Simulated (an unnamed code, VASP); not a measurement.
Two plane-wave programs on Lu3Sn2F

Contents of INCAR:

```
PREC = Accurate
ENCUT = 600
EDIFF = 1E-6
ISMEAR = 0
SIGMA = 0.15
LREAL = F
LASPH = T
NELM = 80
ALGO = Normal
ISIF = 3
LWAVE = F
LCHARG = F
GGA = PE
IBRION = 2
NSW = 36
EDIFFG = -0.08
```

The input KPOINTS:

```
regular mesh
0
Gamma
  3 3 3
```

POSCAR

```
Lu3Sn2F
1.0
    5.9289734800      0.0000000000      0.0000000000
   -2.9644867400      5.1346416500      0.0000000000
    0.0000000000      0.0000000000      4.6114360900
Lu Sn F
3 2 1
Direct
    0.5000000000      0.0000000000      0.5000000000
    0.5000000000      0.5000000000      0.5000000000
    0.0000000000      0.5000000000      0.5000000000
    0.3333333300      0.6666666700      0.0000000000
    0.6666666700      0.3333333300      0.0000000000
    0.0000000000      0.0000000000      0.0000000000
```

Input for the unnamed code:

```yaml
crystal:
  lattice:
    - [5.92897348, 0.0, 0.0]
    - [-2.96448674, 5.13464165, 0.0]
    - [0.0, 0.0, 4.61143609]
  atoms:
    - { symbol: Lu, position: [0.5, 0.0, 0.5] }
    - { symbol: Lu, position: [0.5, 0.5, 0.5] }
    - { symbol: Lu, position: [0.0, 0.5, 0.5] }
    - { symbol: Sn, position: [0.33333333, 0.66666667, 0.0] }
    - { symbol: Sn, position: [0.66666667, 0.33333333, 0.0] }
    - { symbol: F, position: [0.0, 0.0, 0.0] }
basis:
  ecutwfc: 420
kpoints:
  mp_grid: { grid: [3, 3, 3] }
hamiltonian:
  xc: pbe
scf:
  occupations: { method: gaussian, width: 0.15 }
  lower_state_search: "off"
output:
  forces: true
  stress: true
  eigenvalues: true
relax:
  adjacent_minimum: "off"
  f_tol: 0.08
  max_steps: 16
  cell: { stress_tol: 0.8 }
```

Change from the starting cell: species swapped into the GdAl3Pd2 type (P6/mmm, No. 191).

Alike in both runs: task relaxation of cell and atoms; functional PBE; k mesh 3 × 3 × 3; occupations gaussian, width 0.15 eV; no spin polarisation.

|  | VASP | unnamed code |
| --- | --- | --- |
| version | VASP 6.6.1 | unnamed code |
| potentials or method | VASP PAW PBE potentials, release 64 (Lu, Sn_d, F), cutoff 600 eV | scalar-relativistic, plane waves, PAW |
| valence electrons in the cell | 110 | 110 |

The unnamed code gave:

* gap on the k mesh at the Fermi level, each at its own relaxed structure (eV): none
* relaxed volume (Å³/atom): 33.76
* relaxed cell length with the largest relative difference (Å): 3.988

Problem. Which values does VASP return?

Solution. gap on the k mesh at the Fermi level, each at its own relaxed structure (eV): none; relaxed volume (Å³/atom): 33.56; relaxed cell length with the largest relative difference (Å): 4.050.

A gap of «none» marks a metal or a gap that the smearing closes.

The k mesh is coarse, so the values compare programs but aren't converged. Neither program's run includes spin-orbit coupling. Noted on VASP's run: the volume moved by over 15 %.

Cost of the runs:

- unnamed code: 84 s of wall time on 1 thread of an Arm Neoverse V2, started by `dft run input.yaml --threads 1 --pin off --max-ram 2560MiB --backend cpu --events-out ev --progress --plain --runs-dir out`.

Each time is that of a single run on a host shared with other jobs, which can slow it. The unnamed code's time covers its whole relaxation, of 13 steps. The unnamed code was a development build.
